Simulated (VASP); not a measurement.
# HgS (Metacinnabar) (F-43m) in VASP: relaxation of cell and atoms with BLYP+D4

Aim: the relaxation of cell and atoms of HgS (Metacinnabar) with BLYP+D4.

Everything below comes from runs of VASP 6.6.1. Logs are shortened: lines on timing, memory, paths and dates and some standing lists are left out, and cuts for length are marked.

## 1. The cell of the first run

The structure is cubic, space group F-43m (No. 216). Conventional cell: a = 5.852 Å, b = 5.852 Å, c = 5.852 Å, α = 90.00°, β = 90.00°, γ = 90.00°. Hg (site symmetry -43m) has 4 S at 2.53 Å within 3.3 Å. S (site symmetry -43m) has 4 Hg at 2.53 Å within 3.3 Å.

## 2. Relaxation of cell and atoms, BLYP+D4

Input file INCAR:

```
  PREC = Accurate
  ENCUT = 500
  EDIFF = 1E-7
  ISMEAR = -1
  SIGMA = 0.05
  LREAL = False
  LASPH = True
  NELM = 120
  ALGO = Normal
  ISIF = 3
  LWAVE = False
  LCHARG = False
  GGA = B5
  ALDAX = 1.0
  AGGAX = 1.0
  AGGAC = 1.0
  ALDAC = 0.0
  IVDW = 13
  VDW_S6 = 1.0
  VDW_S8 = 2.34076671
  VDW_A1 = 0.44488865
  VDW_A2 = 4.0933009
  IBRION = 2
  NSW = 80
  EDIFFG = -0.01
  GGA_COMPAT = False
  NELMIN = 4
```

Input file KPOINTS:

```
regular mesh
0
Gamma
  8 8 8
```

Input file POSCAR:

```
HgS
1.0
    0.0000000000      2.9258500000      2.9258500000
    2.9258500000      0.0000000000      2.9258500000
    2.9258500000      2.9258500000      0.0000000000
Hg S
1 1
Direct
    0.0000000000      0.0000000000      0.0000000000
    0.7500000000      0.7500000000      0.7500000000
```

Potentials or basis: VASP PAW PBE potentials, release 64 (Hg, S).

Run with:

```bash
cat potpaw_PBE.64/Hg/POTCAR potpaw_PBE.64/S/POTCAR > POTCAR
mpirun -np 1 vasp_std > vasp.out
```

OUTCAR:

```text
PREC = Accurate
   ENCUT = 500
   EDIFF = 1E-7
   ISMEAR = -1
   LREAL = False
   LASPH = True
   NELM = 120
   ISIF = 3
   GGA = B5
   IVDW = 13
   IBRION = 2
   NSW = 80
   EDIFFG = -0.01
   NELMIN = 4

 ion  position               nearest neighbor table
   1  0.000  0.000  0.000-   2 2.53   2 2.53   2 2.53   2 2.53
   2  0.750  0.750  0.750-   1 2.53   1 2.53   1 2.53   1 2.53

  LATTYP: Found a face centered cubic cell.
 ALAT       =     5.8517000000

  Lattice vectors:

 A1 = (   0.0000000000,   2.9258500000,   2.9258500000)
 A2 = (   2.9258500000,   0.0000000000,   2.9258500000)
 A3 = (   2.9258500000,   2.9258500000,   0.0000000000)

Analysis of symmetry for initial positions (statically):
=====================================================================
 Subroutine PRICEL returns:
 Original cell was already a primitive cell.

 Routine SETGRP: Setting up the symmetry group for a
 face centered cubic supercell.

 Subroutine GETGRP returns: Found 24 space group operations
 (whereof 24 operations were pure point group operations)
 out of a pool of 48 trial point group operations.

The static configuration has the point symmetry T_d .

Analysis of symmetry for dynamics (positions and initial velocities):
=====================================================================
 Subroutine PRICEL returns:
 Original cell was already a primitive cell.

 Routine SETGRP: Setting up the symmetry group for a
 face centered cubic supercell.

 Subroutine GETGRP returns: Found 24 space group operations
 (whereof 24 operations were pure point group operations)
 out of a pool of 48 trial point group operations.

The dynamic configuration has the point symmetry T_d .

 Subroutine INISYM returns: Found 24 space group operations
 (whereof 24 operations are pure point group operations),
 and found     1 'primitive' translations

----------------------------------------------------------------------------------------

                                     Primitive cell

  volume of cell :      50.0941

  direct lattice vectors                    reciprocal lattice vectors
     0.000000000  2.925850000  2.925850000    -0.170890510  0.170890510  0.170890510
     2.925850000  0.000000000  2.925850000     0.170890510 -0.170890510  0.170890510
     2.925850000  2.925850000  0.000000000     0.170890510  0.170890510 -0.170890510

  length of vectors
     4.137776751  4.137776751  4.137776751     0.295991047  0.295991047  0.295991047

  position of ions in fractional coordinates (direct lattice)
     0.000000000  0.000000000  0.000000000
     0.750000000  0.750000000  0.750000000

  ion indices of the primitive-cell ions
   primitive index   ion index
                 1           1
                 2           2

----------------------------------------------------------------------------------------

 KPOINTS: regular mesh

Automatic generation of k-mesh.
 Grid dimensions read from file:
 generate k-points for:    8    8    8

 Generating k-lattice:

  Cartesian coordinates                     Fractional coordinates (reciprocal lattice)
    -0.021361314  0.021361314  0.021361314     0.125000000  0.000000000  0.000000000
     0.021361314 -0.021361314  0.021361314     0.000000000  0.125000000  0.000000000
     0.021361314  0.021361314 -0.021361314     0.000000000  0.000000000  0.125000000

  Length of vectors
     0.036998881  0.036998881  0.036998881

  Shift w.r.t. Gamma in fractional coordinates (k-lattice)
     0.000000000  0.000000000  0.000000000

 Subroutine IBZKPT returns following result:
 ===========================================

 Found     29 irreducible k-points:

 Following reciprocal coordinates:
            Coordinates               Weight
  0.000000  0.000000  0.000000      1.000000
  0.125000  0.000000  0.000000      8.000000
  0.250000  0.000000  0.000000      8.000000
  0.375000  0.000000  0.000000      8.000000
  0.500000  0.000000  0.000000      4.000000
  0.125000  0.125000  0.000000      6.000000
[... 16 lines left out ...]
  0.500000  0.250000  0.125000     48.000000
 -0.375000  0.250000  0.125000     24.000000
 [... further k-points ...]
   k-points           NKPTS =     29   k-points in BZ     NKDIM =     29   number of bands    NBANDS=     13
   number of dos      NEDOS =    301   number of ions     NIONS =      2
   total plane-waves  NPLWV =  27000
   dimension x,y,z NGX =    30 NGY =   30 NGZ =   30
   dimension x,y,z NGXF=    60 NGYF=   60 NGZF=   60
   ions per type =               1   1
   NGX,Y,Z   is equivalent  to a cutoff of  12.05, 12.05, 12.05 a.u.
   NGXF,Y,Z  is equivalent  to a cutoff of  24.11, 24.11, 24.11 a.u.
 SYSTEM =  unknown system
   PREC   = accura    normal or accurate (medium, high low for compatibility)
   ISTART =      0    job   : 0-new  1-cont  2-samecut
   ICHARG =      2    charge: 1-file 2-atom 10-const
   ISPIN  =      1    spin polarized calculation?
   LNONCOLLINEAR =      F non collinear calculations
   LSORBIT =      F    spin-orbit coupling
   LASPH  =      T    aspherical Exc in radial PAW
   ENCUT  =  500.0 eV  36.75 Ry    6.06 a.u.   7.54  7.54  7.54*2*pi/ulx,y,z
   NELM   =    120;   NELMIN=  4; NELMDL= -5     # of ELM steps
   EDIFF  = 0.1E-06   stopping-criterion for ELM
   LREAL  =      F    real-space projection
   EDIFFG = -.1E-01   stopping-criterion for IOM
   NSW    =     80    number of steps for IOM
   IBRION =      2    ionic relax: 0-MD 1-quasi-New 2-CG
   NFREE  =      1    steps in history (QN), initial steepest desc. (CG)
   ISIF   =      3    stress and relaxation
   ISYM   =      2    0-nonsym 1-usesym 2-fastsym
   POTIM  = 0.5000    time-step for ionic-motion
   TEBEG  =    0.0;   TEEND  =   0.0 temperature during run
   PSTRESS=    0.0 pullay stress
   NELECT =      18.0000    total number of electrons
   NUPDOWN=      -1.0000    fix difference up-down
   EMIN   =  10.00;   EMAX   =-10.00  energy-range for DOS
   EFERMI =   0.00;   METHOD = LEGACY
   ISMEAR =    -1;   SIGMA  =   0.05  broadening in eV -4-tet -1-fermi 0-gaus
   EFERMI_NEDOS =   21; number of points for ismear=-14 and -15
   IALGO  =     38    algorithm
   IMIX   =      4    mixing-type and parameters
     AMIX     =   0.40;   BMIX     =  1.00
     AMIX_MAG =   1.60;   BMIX_MAG =  1.00
  volume/ion in A,a.u.               =      25.05       169.03
  Fermi-wavevector in a.u.,A,eV,Ry     =   1.163868  2.199391 18.430288  1.354588
  Thomas-Fermi vector in A             =   2.300412
   LORBIT       =      0    0 simple, 1 ext, 2 COOP (PROOUT), +10 PAW based schemes
   GGA     = B5    functional components
   LHFCALC =     F    Hartree Fock is set to
   AEXX    =    0.0000 exact exchange contribution
   IVDW    =    13    specifies the selected vdW correction
   LEPSILON=     F    determine dielectric tensor
   LRPA    =     F    only Hartree local field effects (RPA)
 conjugate gradient relaxation of ions
 non-spin polarized calculation
  energy-cutoff  :      500.00
  volume of cell :       50.09
 maximum number of plane-waves:      1287
   NGX = 15   NGY = 15   NGZ = 15

--------------------------------------- Ionic step        1  -------------------------------------------

 number of electron      17.9999997 magnetization

 Free energy of the ion-electron system (eV)
  ---------------------------------------------------
  ext. energy  EPLUGINS =         0.00000000
  ---------------------------------------------------
  free energy    TOTEN  =        -3.45528438 eV

  energy without entropy =       -3.45466351  energy(sigma->0) =       -3.45497395

------------------------ aborting loop because EDIFF is reached ----------------------------------------

  DFT-D4 for vdW energy calculation

  Edisp (eV):   -1.24805

  FORCE on cell =-STRESS in cart. coord.  units (eV):
  Direction    XX          YY          ZZ          XY          YZ          ZX
  --------------------------------------------------------------------------------------
  -------------------------------------------------------------------------------------
  Total       1.37887     1.37887     1.37887    -0.00000     0.00000    -0.00000
  in kB      44.10106    44.10106    44.10106    -0.00000     0.00000    -0.00000
  external pressure =       44.10 kB  Pullay stress =        0.00 kB

 VOLUME and BASIS-vectors are now :
 -----------------------------------------------------------------------------
  energy-cutoff  :      500.00
  volume of cell :       50.09
      direct lattice vectors                 reciprocal lattice vectors
     0.000000000  2.925850000  2.925850000    -0.170890510  0.170890510  0.170890510
     2.925850000  0.000000000  2.925850000     0.170890510 -0.170890510  0.170890510
     2.925850000  2.925850000  0.000000000     0.170890510  0.170890510 -0.170890510
[... 41 lines left out ...]
 POSITION                                       TOTAL-FORCE (eV/Angst)
 -----------------------------------------------------------------------------------
      6.04633      3.02316      3.02316        -0.000000     -0.000000     -0.000000
      4.53475      4.53475      4.53475         0.000000      0.000000      0.000000
 -----------------------------------------------------------------------------------
    total drift:                               -0.000000     -0.000000     -0.000000

  FREE ENERGIE OF THE ION-ELECTRON SYSTEM (eV)
  ---------------------------------------------------
  free  energy   TOTEN  =        -4.7448933109 eV

  energy  without entropy=       -4.7441965228  energy(sigma->0) =       -4.74454492

--------------------------------------- Ionic step        3  -------------------------------------------

 number of electron      18.0000005 magnetization

 Free energy of the ion-electron system (eV)
  ---------------------------------------------------
  ext. energy  EPLUGINS =         0.00000000
  ---------------------------------------------------
  free energy    TOTEN  =        -3.59984022 eV

  energy without entropy =       -3.59916369  energy(sigma->0) =       -3.59950196

 E-fermi :   1.8879     XC(G=0):  -8.5015

 val. band max:        1.8219231231   @ k =   0.0000   0.0000   0.0000
 cond. band min:       2.5319616575   @ k =   0.1250   0.0000   0.0000
 fundamental gap:      0.7100385344
 Fermi energy:         1.8878775409

 k-point     1 :       0.0000    0.0000    0.0000
  band No.  band energies     occupation
      1     -10.9346      2.00000
      2      -4.8602      2.00000
      3      -4.8602      2.00000
      4      -4.8602      2.00000
      5      -4.0969      2.00000
      6      -4.0969      2.00000
      7       1.2302      2.00000
      8       1.8219      1.57806
      9       1.8219      1.57806
     10       1.8219      1.57806
     11       7.9684      0.00000
     12       7.9684      0.00000
     13       7.9684      0.00000

 k-point     2 :       0.1250    0.0000    0.0000
  band No.  band energies     occupation
      1     -10.8703      2.00000
      2      -4.8293      2.00000
      3      -4.8282      2.00000
      4      -4.8282      2.00000
      5      -4.0989      2.00000
      6      -4.0989      2.00000
      7       0.3102      2.00000
      8       1.6911      1.96170
      9       1.6911      1.96170
     10       2.5320      0.00001
     11       7.5833      0.00000
[... 339 lines left out ...]
 k-point    24 :      -0.3750    0.2500    0.1250
  band No.  band energies     occupation
      1     -10.4033      2.00000
      2      -4.6296      2.00000
      3      -4.5677      2.00000
      4      -4.1476      2.00000
      5      -4.0685      2.00000
      6      -3.6814      2.00000
      7      -2.9312      2.00000
      8      -0.1971      2.00000
      9       0.5330      2.00000
     10       4.6201      0.00000
     11       7.6025      0.00000
     12       8.4248      0.00000
     13       9.8094      0.00000

 [... further k-points ...]

------------------------ aborting loop because EDIFF is reached ----------------------------------------

  DFT-D4 for vdW energy calculation

  Edisp (eV):   -1.15101

  FORCE on cell =-STRESS in cart. coord.  units (eV):
  Direction    XX          YY          ZZ          XY          YZ          ZX
  --------------------------------------------------------------------------------------
  -------------------------------------------------------------------------------------
  Total       0.00265     0.00265     0.00265     0.00000     0.00000    -0.00000
  in kB       0.07899     0.07899     0.07899     0.00000     0.00000    -0.00000
  external pressure =        0.08 kB  Pullay stress =        0.00 kB

 VOLUME and BASIS-vectors are now :
 -----------------------------------------------------------------------------
  energy-cutoff  :      500.00
  volume of cell :       53.79
      direct lattice vectors                 reciprocal lattice vectors
    -0.000000000  2.996198181  2.996198181    -0.166878147  0.166878147  0.166878147
     2.996198181  0.000000000  2.996198181     0.166878147 -0.166878147  0.166878147
     2.996198181  2.996198181  0.000000000     0.166878147  0.166878147 -0.166878147

 POSITION                                       TOTAL-FORCE (eV/Angst)
 -----------------------------------------------------------------------------------
     -0.00000      0.00000      0.00000        -0.000000     -0.000000      0.000000
      4.49430      4.49430      4.49430         0.000000      0.000000     -0.000000
 -----------------------------------------------------------------------------------
    total drift:                               -0.000000     -0.000000     -0.000000

  FREE ENERGIE OF THE ION-ELECTRON SYSTEM (eV)
  ---------------------------------------------------
  free  energy   TOTEN  =        -4.7508544382 eV

  energy  without entropy=       -4.7501779085  energy(sigma->0) =       -4.75051617

 reached required accuracy - stopping structural energy minimisation
```

Wall time 47 s (1 thread of Intel Xeon Platinum 8488C (Sapphire Rapids), shared host); peak memory 0.18 GiB.

Results:

```yaml
Free_energy: -4.7509 eV
Relaxed_volume: 26.90 Å³/atom
Relaxed_cell: a = 4.237 Å, b = 4.237 Å, c = 4.237 Å, α = 60.00°, β = 60.00°, γ = 60.00°
Space_group_after_relaxing_to_0.05_Å: F-43m (No. 216)
Energy_gained_by_relaxing: 23.8 meV/atom
Ionic_steps: 3
Pressure_after_relaxing: 0.0 GPa
Band_gap_on_the_k_mesh: zero (filled and empty bands touch)
Dispersion_energy_per_atom: -0.576 eV
```

The path:
```csv
step,energy change (eV),largest force (eV/Å),pressure (GPa),volume (Å³)
1,0.0000,0.0000,4.41,50.09
2,-0.0416,0.0000,-1.28,55.26
3,-0.0475,0.0000,0.01,53.79
```

Final structure:
```xyz
2
Lattice="0.0000 2.9962 2.9962 2.9962 0.0000 2.9962 2.9962 2.9962 0.0000" Properties=species:S:1:pos:R:3 pbc="T T T"
Hg    0.0000    0.0000    0.0000
S     4.4943    4.4943    4.4943
```

Caveat: the PAW data sets were made with another functional, which shifts forces and pressure a little; spin-orbit coupling is left out, which moves the levels of the heavy elements; pairwise dispersion overbinds metals, which lowers pressure and volume.
